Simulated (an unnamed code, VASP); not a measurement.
# Ta2N in VASP and in the unnamed code

```xyz
9
Lattice="5.1283 0.0000 0.0000 -2.5641 4.4412 0.0000 0.0000 0.0000 5.0770" Properties=species:S:1:pos:R:3 pbc="T T T"
Ta    1.6181    2.8027    3.8210
Ta   -0.9460    1.6385    3.8210
Ta    1.8920    0.0000    3.8210
Ta    0.9460    1.6385    1.2560
Ta   -1.6181    2.8027    1.2560
Ta    3.2363    0.0000    1.2560
N     2.5641    1.4804    2.5385
N     0.0000    2.9608    2.5385
N     0.0000    0.0000    0.0000
```

Alike in both runs: task single point; functional LDA; k mesh 9 × 9 × 8; occupations gaussian, width 0.15 eV; no spin polarisation.

|  | VASP | unnamed code |
| --- | --- | --- |
| version | VASP 6.6.1 | unnamed code |
| potentials or method | VASP PAW LDA potentials, release 64 (Ta_pv, N), cutoff 520 eV | scalar-relativistic, plane waves, PAW |
| valence electrons in the cell | 81 | 93 |

The unnamed code gave:

| Item | Value |
| --- | --- |
| gap on the k mesh at the Fermi level (eV) | none |
| pressure (GPa) | 9.4 |
| traceless stress, the component that is largest in VASP (GPa) | -10.79 |
| rms of the force components (eV/Å) | 2.401 |

Problem. Estimate VASP's values.

Solution. gap on the k mesh at the Fermi level (eV): none; pressure (GPa): 11.0; traceless stress, the component that is largest in VASP (GPa): -10.80; rms of the force components (eV/Å): 2.421.

LDA's correlation is that of Perdew and Zunger in VASP and of Perdew and Wang (1992) in the unnamed code. Atom by atom the forces differ by 0.024 eV/Å (rms over components). A gap of «none» marks a metal or a gap that the smearing closes. VASP's potentials hold 81 valence electrons a cell and the unnamed code's 93, so a difference there can come from the potentials and not from the codes.

Neither program's run includes spin-orbit coupling.

How long it took:

|  | VASP | unnamed code |
| --- | --- | --- |
| wall time | not given | 9.5 s |
| run on | 1 core | 4 threads |
| processor | Intel Xeon Platinum 8124M (Skylake/Cascade Lake) | AMD EPYC 7R43 (Zen 3) |
| launch command | `mpirun -np 1 vasp_std > vasp.out` | `dft run input.yaml --threads 4 --pin off --max-ram 8192MiB --backend cpu --events-out ev --progress --plain --runs-dir out` |

Each time is that of a single run on a host shared with other jobs, which can slow it. A run may also have computed things that aren't shown. The unnamed code was a development build. These times show the scale of the cost.
